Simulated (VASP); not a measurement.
# WS2 (P6_3/mmc) in VASP: settings compared

The runs below take WS2 through single point, with HSE06, PBE0, r2SCAN0.

Program: VASP 6.6.1. These are calculated values, not measurements. Logs are shortened: lines on timing, memory, paths and dates and some standing lists are left out, and cuts for length are marked.

### Step 1. The cell of the first run

It takes space group P6_3/mmc (No. 194, hexagonal). The conventional cell has a = 3.170 Å, b = 3.170 Å, c = 12.491 Å, α = 90.00°, β = 90.00°, γ = 120.00°. Within 3.2 Å of W (site symmetry -6m2) lie 6 S at 2.41 Å and 6 W at 3.17 Å. S (site symmetry 3m) has 3 W at 2.41 Å and 7 S at 3.13 to 3.17 Å within 3.2 Å.

### Step 2. Single point, HSE06

Contents of POSCAR:

```
WS2
1.0
    3.1699447091      0.0000000000      0.0000000000
   -1.5849723546      2.7452526467      0.0000000000
    0.0000000000      0.0000000000     12.4911158352
W S
2 4
Direct
    0.3333333333      0.6666666667      0.2500000000
    0.6666666667      0.3333333333      0.7500000000
    0.3333333333      0.6666666667      0.6248924628
    0.6666666667      0.3333333333      0.1248924628
    0.3333333333      0.6666666667      0.8751075372
    0.6666666667      0.3333333333      0.3751075372
```

Contents of INCAR.step1:

```
SYSTEM = WS2
PREC = Accurate
ENCUT = 520
EDIFF = 1E-5
ISMEAR = 0
SIGMA = 0.01
LREAL = .FALSE.
LASPH = .TRUE.
NELM = 60
ALGO = Normal
ISIF = 2
LWAVE = .TRUE.
LCHARG = .FALSE.
GGA = PE
NBANDS = 35
KPAR = 4
```

Contents of INCAR.step2:

```
SYSTEM = WS2
PREC = Accurate
ENCUT = 520
EDIFF = 1E-6
ISMEAR = 0
SIGMA = 0.01
LREAL = .FALSE.
LASPH = .TRUE.
NELM = 60
ALGO = Normal
ISIF = 2
LWAVE = .FALSE.
LCHARG = .FALSE.
GGA = PE
LHFCALC = .TRUE.
HFSCREEN = 0.2079
PRECFOCK = Fast
ISTART = 1
NBANDS = 35
KPAR = 4
```

Contents of KPOINTS:

```
regular mesh
0
G
  6 6 2
  0 0 0
```

Potentials or basis: VASP PAW PBE potentials, release 64 (W_sv, S).

Command:

```bash
> cat potpaw_PBE.64/W_sv/POTCAR potpaw_PBE.64/S/POTCAR > POTCAR
> cp INCAR.step1 INCAR
> mpirun -np 4 vasp_std > vasp.out
> cp INCAR.step2 INCAR
> mpirun -np 4 vasp_std > vasp.out
```

OUTCAR:

```text
SYSTEM = WS2
   PREC = Accurate
   ENCUT = 520
   EDIFF = 1E-6
   ISMEAR = 0
   LREAL = .FALSE.
   LASPH = .TRUE.
   NELM = 60
   ISIF = 2
   GGA = PE
   LHFCALC = .TRUE.
   HFSCREEN = 0.2079
   PRECFOCK = Fast
   ISTART = 1

 ion  position               nearest neighbor table
   1  0.333  0.667  0.250-   4 2.41   6 2.41   4 2.41   6 2.41   4 2.41   6 2.41
   2  0.667  0.333  0.750-   3 2.41   5 2.41   3 2.41   5 2.41   3 2.41   5 2.41
   3  0.333  0.667  0.625-   2 2.41   2 2.41   2 2.41
   4  0.667  0.333  0.125-   1 2.41   1 2.41   1 2.41
   5  0.333  0.667  0.875-   2 2.41   2 2.41   2 2.41
   6  0.667  0.333  0.375-   1 2.41   1 2.41   1 2.41

  LATTYP: Found a hexagonal cell.
 ALAT       =     3.1699447091
 C/A-ratio  =     3.9404838196

  Lattice vectors:

 A1 = (   3.1699447091,   0.0000000000,   0.0000000000)
 A2 = (  -1.5849723546,   2.7452526467,   0.0000000000)
 A3 = (   0.0000000000,   0.0000000000,  12.4911158352)

Analysis of symmetry for initial positions (statically):
=====================================================================
 Subroutine PRICEL returns:
 Original cell was already a primitive cell.

 Routine SETGRP: Setting up the symmetry group for a
 hexagonal supercell.

 Subroutine GETGRP returns: Found 24 space group operations
 (whereof 12 operations were pure point group operations)
 out of a pool of 24 trial point group operations.

The static configuration has the point symmetry D_3d.
 The point group associated with its full space group is D_6h.

Analysis of symmetry for dynamics (positions and initial velocities):
=====================================================================
 Subroutine PRICEL returns:
 Original cell was already a primitive cell.

 Routine SETGRP: Setting up the symmetry group for a
 hexagonal supercell.

 Subroutine GETGRP returns: Found 24 space group operations
 (whereof 12 operations were pure point group operations)
 out of a pool of 24 trial point group operations.

The dynamic configuration has the point symmetry D_3d.
 The point group associated with its full space group is D_6h.

 Subroutine INISYM returns: Found 24 space group operations
 (whereof 12 operations are pure point group operations),
 and found     1 'primitive' translations

----------------------------------------------------------------------------------------

                                     Primitive cell

  volume of cell :     108.7014

  direct lattice vectors                    reciprocal lattice vectors
     3.169944709  0.000000000  0.000000000     0.315462916  0.182132599  0.000000000
    -1.584972355  2.745252647  0.000000000     0.000000000  0.364265198  0.000000000
     0.000000000  0.000000000 12.491115835     0.000000000  0.000000000  0.080056899

  length of vectors
     3.169944709  3.169944709 12.491115835     0.364265198  0.364265198  0.080056899

  position of ions in fractional coordinates (direct lattice)
     0.333333333  0.666666667  0.250000000
     0.666666667  0.333333333  0.750000000
     0.333333333  0.666666667  0.624892463
     0.666666667  0.333333333  0.124892463
     0.333333333  0.666666667  0.875107537
     0.666666667  0.333333333  0.375107537

  ion indices of the primitive-cell ions
   primitive index   ion index
                 1           1
                 2           2
                 3           3
                 4           4
                 5           5
                 6           6

----------------------------------------------------------------------------------------

 KPOINTS: regular mesh

Automatic generation of k-mesh.
 Grid dimensions read from file:
 generate k-points for:    6    6    2

 Generating k-lattice:

  Cartesian coordinates                     Fractional coordinates (reciprocal lattice)
     0.052577153  0.030355433  0.000000000     0.166666667 -0.000000000  0.000000000
     0.000000000  0.060710866  0.000000000     0.000000000  0.166666667  0.000000000
     0.000000000  0.000000000  0.040028450     0.000000000  0.000000000  0.500000000

  Length of vectors
     0.060710866  0.060710866  0.040028450

  Shift w.r.t. Gamma in fractional coordinates (k-lattice)
     0.000000000  0.000000000  0.000000000

 Subroutine IBZKPT returns following result:
 ===========================================

 Found     14 irreducible k-points:

 Following reciprocal coordinates:
            Coordinates               Weight
  0.000000  0.000000  0.000000      1.000000
  0.166667  0.000000  0.000000      6.000000
  0.333333  0.000000  0.000000      6.000000
  0.500000  0.000000  0.000000      3.000000
  0.166667  0.166667  0.000000      6.000000
  0.333333  0.166667  0.000000     12.000000
  0.333333  0.333333  0.000000      2.000000
  0.000000  0.000000  0.500000      1.000000
  0.166667  0.000000  0.500000      6.000000
  0.333333  0.000000  0.500000      6.000000
  0.500000  0.000000  0.500000      3.000000
  0.166667  0.166667  0.500000      6.000000
  0.333333  0.166667  0.500000     12.000000
  0.333333  0.333333  0.500000      2.000000
   k-points           NKPTS =     14   k-points in BZ     NKDIM =     72   number of bands    NBANDS=     35
   number of dos      NEDOS =    301   number of ions     NIONS =      6
   total plane-waves  NPLWV =  55296
   dimension x,y,z NGX =    24 NGY =   24 NGZ =   96
   dimension x,y,z NGXF=    48 NGYF=   48 NGZF=  192
   ions per type =               2   4
   NGX,Y,Z   is equivalent  to a cutoff of  12.59, 12.59, 12.78 a.u.
   NGXF,Y,Z  is equivalent  to a cutoff of  25.17, 25.17, 25.55 a.u.
 SYSTEM =  WS2
   PREC   = accura    normal or accurate (medium, high low for compatibility)
   ISTART =      1    job   : 0-new  1-cont  2-samecut
   ICHARG =      0    charge: 1-file 2-atom 10-const
   ISPIN  =      1    spin polarized calculation?
   LNONCOLLINEAR =      F non collinear calculations
   LSORBIT =      F    spin-orbit coupling
   LASPH  =      T    aspherical Exc in radial PAW
   ENCUT  =  520.0 eV  38.22 Ry    6.18 a.u.   5.89  5.89 23.23*2*pi/ulx,y,z
   NELM   =     60;   NELMIN=  2; NELMDL=  0     # of ELM steps
   EDIFF  = 0.1E-05   stopping-criterion for ELM
   LREAL  =      F    real-space projection
   EDIFFG = 0.1E-04   stopping-criterion for IOM
   NSW    =      0    number of steps for IOM
   IBRION =     -1    ionic relax: 0-MD 1-quasi-New 2-CG
   NFREE  =      0    steps in history (QN), initial steepest desc. (CG)
   ISIF   =      2    stress and relaxation
   ISYM   =      3    0-nonsym 1-usesym 2-fastsym
   POTIM  = 0.5000    time-step for ionic-motion
   TEBEG  =    0.0;   TEEND  =   0.0 temperature during run
   PSTRESS=    0.0 pullay stress
   NELECT =      52.0000    total number of electrons
   NUPDOWN=      -1.0000    fix difference up-down
   EMIN   =  10.00;   EMAX   =-10.00  energy-range for DOS
   EFERMI =   0.00;   METHOD = LEGACY
   ISMEAR =     0;   SIGMA  =   0.01  broadening in eV -4-tet -1-fermi 0-gaus
   EFERMI_NEDOS =   21; number of points for ismear=-14 and -15
   IALGO  =     38    algorithm
   IMIX   =      1    mixing-type and parameters
     AMIX     =   0.40;   BMIX     =  1.00
     AMIX_MAG =   1.60;   BMIX_MAG =  1.00
  volume/ion in A,a.u.               =      18.12       122.26
  Fermi-wavevector in a.u.,A,eV,Ry     =   1.280356  2.419523 22.304200  1.639312
  Thomas-Fermi vector in A             =   2.412789
   LORBIT       =      0    0 simple, 1 ext, 2 COOP (PROOUT), +10 PAW based schemes
   GGA     = PE    functional components
   LHFCALC =     T    Hartree Fock is set to
   PRECFOCK=fast      Normal, Fast or Accurate (Low or Medium for compatibility)
   ENCUT4O =  -1.0   cutoff for four orbital integrals eV
   NKREDX  =     1    reduce k-point grid by
   NKREDY  =     1    reduce k-point grid by
   NKREDZ  =     1    reduce k-point grid by
   AEXX    =    0.2500 exact exchange contribution
   HFSCREEN=    0.2079 screening length (either q_TF or 0.3 A-1)
   HFSCREENC=   0.2079 screening length for correlation (either q_TF or 0.3 A-1)
   ENCUTFOCK=  -1.0 apply spherical cutoff to Coloumb kernel
   IVDW    =     0    specifies the selected vdW correction
   LEPSILON=     F    determine dielectric tensor
   LRPA    =     F    only Hartree local field effects (RPA)
 non-spin polarized calculation
 Gauss-broadening in eV      SIGMA  =   0.01
  energy-cutoff  :      520.00
  volume of cell :      108.70
 maximum number of plane-waves:      2947
 NGX is ok and might be reduce to    24

 number of electron      52.0000003 magnetization

 Free energy of the ion-electron system (eV)
  ---------------------------------------------------
  ext. energy  EPLUGINS =         0.00000000
  ---------------------------------------------------
  free energy    TOTEN  =       -56.18158267 eV

  energy without entropy =      -56.18158267  energy(sigma->0) =      -56.18158267

 E-fermi :   6.9063     XC(G=0):  -8.9114

 val. band max:        6.8312554687   @ k =   0.0000   0.0000   0.0000
 cond. band min:       8.4264177853   @ k =   0.1667   0.1667   0.0000
 fundamental gap:      1.5951623167
 Fermi energy:         6.9063010847

 k-point     1 :       0.0000    0.0000    0.0000
  band No.  band energies     occupation
      1     -71.8231      2.00000
      2     -71.8230      2.00000
      3     -34.6165      2.00000
      4     -34.6164      2.00000
      5     -34.4098      2.00000
      6     -34.4098      2.00000
[... 27 lines left out ...]
     34      10.0547      0.00000
     35      12.3686      0.00000

 k-point     2 :       0.1667    0.0000    0.0000
  band No.  band energies     occupation
      1     -71.8173      2.00000
      2     -71.8172      2.00000
      3     -34.5969      2.00000
      4     -34.5967      2.00000
      5     -34.5200      2.00000
      6     -34.5199      2.00000
[... 27 lines left out ...]
     34      10.6826      0.00000
     35      14.1122      0.00000

 k-point     3 :       0.3333    0.0000    0.0000
  band No.  band energies     occupation
      1     -71.8057      2.00000
      2     -71.8057      2.00000
      3     -34.7349      2.00000
      4     -34.7348      2.00000
      5     -34.5571      2.00000
      6     -34.5569      2.00000
[... 27 lines left out ...]
     34      11.7801      0.00000
     35      13.5927      0.00000

 k-point     4 :       0.5000    0.0000    0.0000
  band No.  band energies     occupation
      1     -71.8000      2.00000
      2     -71.7999      2.00000
      3     -34.8399      2.00000
      4     -34.8398      2.00000
      5     -34.5369      2.00000
      6     -34.5368      2.00000
[... 27 lines left out ...]
     34      11.9723      0.00000
     35      12.1216      0.00000

 k-point     5 :       0.1667    0.1667    0.0000
  band No.  band energies     occupation
      1     -71.8087      2.00000
      2     -71.8086      2.00000
      3     -34.6613      2.00000
      4     -34.6613      2.00000
      5     -34.5671      2.00000
      6     -34.5669      2.00000
[... 258 lines left out ...]
 k-point    12 :       0.1667    0.1667    0.5000
  band No.  band energies     occupation
      1     -71.8087      2.00000
      2     -71.8086      2.00000
      3     -34.6613      2.00000
      4     -34.6613      2.00000
      5     -34.5671      2.00000
      6     -34.5670      2.00000
[... 27 lines left out ...]
     34      11.7613      0.00000
     35      15.1176      0.00000

 k-point    13 :       0.3333    0.1667    0.5000
  band No.  band energies     occupation
      1     -71.8000      2.00000
      2     -71.7999      2.00000
      3     -34.7853      2.00000
      4     -34.7853      2.00000
      5     -34.5673      2.00000
      6     -34.5672      2.00000
[... 27 lines left out ...]
     34      12.0077      0.00000
     35      13.6187      0.00000

 k-point    14 :       0.3333    0.3333    0.5000
  band No.  band energies     occupation
      1     -71.7971      2.00000
      2     -71.7970      2.00000
      3     -34.7217      2.00000
      4     -34.7216      2.00000
      5     -34.6974      2.00000
      6     -34.6973      2.00000
[... 27 lines left out ...]
     34      12.6493      0.00000
     35      14.2954      0.00000

------------------------ aborting loop because EDIFF is reached ----------------------------------------

  FORCE on cell =-STRESS in cart. coord.  units (eV):
  Direction    XX          YY          ZZ          XY          YZ          ZX
  --------------------------------------------------------------------------------------
  -------------------------------------------------------------------------------------
  Total       -1.3819607     -1.3819607     -0.6549426      0.0000000     -0.0000000      0.0000000
  in kB      -20.3690619    -20.3690619     -9.6533619      0.0000000     -0.0000000      0.0000000
  external PRESSURE =     -16.7971619 kB  Pullay stress =       0.0000000 kB

 VOLUME and BASIS-vectors are now :
 -----------------------------------------------------------------------------
  energy-cutoff  :      520.00
  volume of cell :      108.70
      direct lattice vectors                 reciprocal lattice vectors
     3.169944709  0.000000000  0.000000000     0.315462916  0.182132599  0.000000000
    -1.584972355  2.745252647  0.000000000     0.000000000  0.364265198  0.000000000
     0.000000000  0.000000000 12.491115835     0.000000000  0.000000000  0.080056899

 POSITION                                       TOTAL-FORCE (eV/Angst)
 -----------------------------------------------------------------------------------
     -0.00000      1.83017      3.12278         0.000000      0.000000     -0.000000
      1.58497      0.91508      9.36834         0.000000      0.000000     -0.000000
     -0.00000      1.83017      7.80560         0.000000     -0.000000      0.342738
      1.58497      0.91508      1.56005        -0.000000      0.000000      0.342738
     -0.00000      1.83017     10.93107        -0.000000     -0.000000     -0.342738
      1.58497      0.91508      4.68551         0.000000      0.000000     -0.342738
 -----------------------------------------------------------------------------------
    total drift:                               -0.000000      0.000000      0.000000

  FREE ENERGIE OF THE ION-ELECTRON SYSTEM (eV)
  ---------------------------------------------------
  free  energy   TOTEN  =       -56.1815826738 eV

  energy  without entropy=      -56.1815826738  energy(sigma->0) =      -56.18158267
```

Wall time 11 min (4 MPI ranks of Intel Xeon 6975P-C (Granite Rapids), shared host); peak memory 0.37 GiB.

Results:

| Quantity | Value |
| --- | --- |
| Free energy | -56.1816 eV |
| Pressure | -1.7 GPa |
| Largest force | 0.343 eV/Å |
| Band gap on the k mesh | 1.60 eV (least direct gap 2.25 eV) |

Forces on the atoms (eV/Å):
```
W    0.000  0.000  0.000
W    0.000  0.000  0.000
S    0.000  0.000  0.343
S    0.000  0.000  0.343
S    0.000  0.000 -0.343
S    0.000  0.000 -0.343
```

Caveat: the PAW data sets were made with another functional, which shifts forces and pressure a little; spin-orbit coupling is left out, which moves the levels of the heavy elements; this functional lacks dispersion, which binds layers or chains, so the pressure and a relaxed spacing across them are unreliable. A k mesh can miss the band edges.

[end of part 1 of 2]
